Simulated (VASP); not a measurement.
Set up this calculation in VASP 6.6.1, as the native input.

```
Task                   : single point
Functional             : PBE
Potentials or basis    : VASP PAW PBE potentials, release 64 (Ga_d, Te, S)
Cutoff                 : 500 eV
k mesh                 : 2 × 2 × 2
Occupations            : gaussian, width 0.15 eV
Spin                   : no spin polarisation
Dipole correction      : no
Further INCAR settings : ALGO = Normal; EDIFF = 1e-06; NBANDS = 41
```

The structure of Ga2TeS5 lies in POSCAR:

```
Ga2TeS5
1.0
    7.7538440981      0.0000000000      0.0000000000
    0.0000000000      7.7538440981      0.0000000000
    0.0000000000      0.0000000000      4.9131200023
Ga Te S
2 1 5
Direct
    0.0000000000      0.0000000000      0.0000000000
    0.5000000000      0.5000000000      0.5000000000
    0.5000000000      0.5000000000      0.0000000000
    0.6245004950      0.0000000000      0.0000000000
    0.3754995050      0.0000000000      0.0000000000
    0.0000000000      0.6245004950      0.0000000000
    0.0000000000      0.3754995050      0.0000000000
    0.0000000000      0.0000000000      0.5000000000
```

The cell was generated, and may not be a known phase.

One way to write it, as run:

INCAR

```
SYSTEM = Ga2TeS5
  PREC = Accurate
  ENCUT = 500
  EDIFF = 1E-6
  ISMEAR = 0
  SIGMA = 0.15
  LREAL = .False.
  LASPH = .True.
  NELM = 120
  ALGO = Normal
  ISIF = 2
  LWAVE = .False.
  LCHARG = .False.
  GGA = PE
  NBANDS = 41
  GGA_COMPAT = .False.
```

KPOINTS

```
regular mesh
0
Gamma
  2 2 2
  0 0 0
```

Potentials or basis: VASP PAW PBE potentials, release 64 (Ga_d, Te, S).

Command:

```console
$ cat potpaw_PBE.64/Ga_d/POTCAR potpaw_PBE.64/Te/POTCAR potpaw_PBE.64/S/POTCAR > POTCAR
$ mpirun -np 1 vasp_std > vasp.out
```

It gave:

```json
{
  "Pressure": "-0.1 GPa",
  "Largest force": "0.213 eV/Å",
  "Band gap on the k mesh": "zero (bands 31 and 32 overlap by 0.41 eV)"
}
```

Caveat: the k points lie up to 0.64 Å⁻¹ apart; spin-orbit coupling is left out, which moves the levels of the heavy elements.

Wall time 90 s on 1 thread of Intel Xeon 8481C, with other jobs on the host, peak memory 0.37 GiB.
